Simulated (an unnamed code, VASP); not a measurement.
## MoS2: VASP beside the unnamed code

```xyz
3
Lattice="3.2046 0.0000 0.0000 -1.6023 2.7753 0.0000 0.0000 0.0000 24.5200" Properties=species:S:1:pos:R:3 pbc="T T T"
S     1.6023    0.9251    7.5497
S     1.6023    0.9251   10.6404
Mo    0.0000    1.8502    9.0956
```

Alike in both runs: task single point; functional PBEsol; k mesh 12 × 12 × 1; occupations gaussian, width 0.04 eV; no spin polarisation.

|  | VASP | unnamed code |
| --- | --- | --- |
| version | VASP 6.6.1 | unnamed code |
| potentials or method | VASP PAW PBE potentials, release 64 (S, Mo_sv), cutoff 400 eV | scalar-relativistic, plane waves, PAW |
| valence electrons in the cell | 26 | 26 |

|  | VASP | unnamed code | unnamed code less VASP |
| --- | --- | --- | --- |
| gap on the k mesh at the Fermi level (eV) | 1.45 | 1.43 | -0.011 |
| least direct gap on the mesh (eV) | 1.59 | 1.59 | -0.004 |
| rms of the force components (eV/Å) | 0.074 | 0.076 | +0.0020 |

VASP's potentials were made for PBE, not for PBEsol, and the unnamed code warns of the same on its side.

How long it took:

|  | VASP | unnamed code |
| --- | --- | --- |
| wall time | not given | 5.9 s |
| run on | 1 core | 2 threads |
| processor | Intel Xeon 6975P-C (Granite Rapids) | Intel Xeon Platinum 8488C (Sapphire Rapids) |
| launch command | `mpirun -np 1 vasp_std > vasp.out` | `dft run input.yaml --threads 2 --pin off --max-ram 5120MiB --backend cpu --events-out ev --progress --plain --runs-dir out` |

Each time is that of a single run on a host shared with other jobs, which can slow it. A run may also have computed things that aren't shown. The unnamed code was a development build.
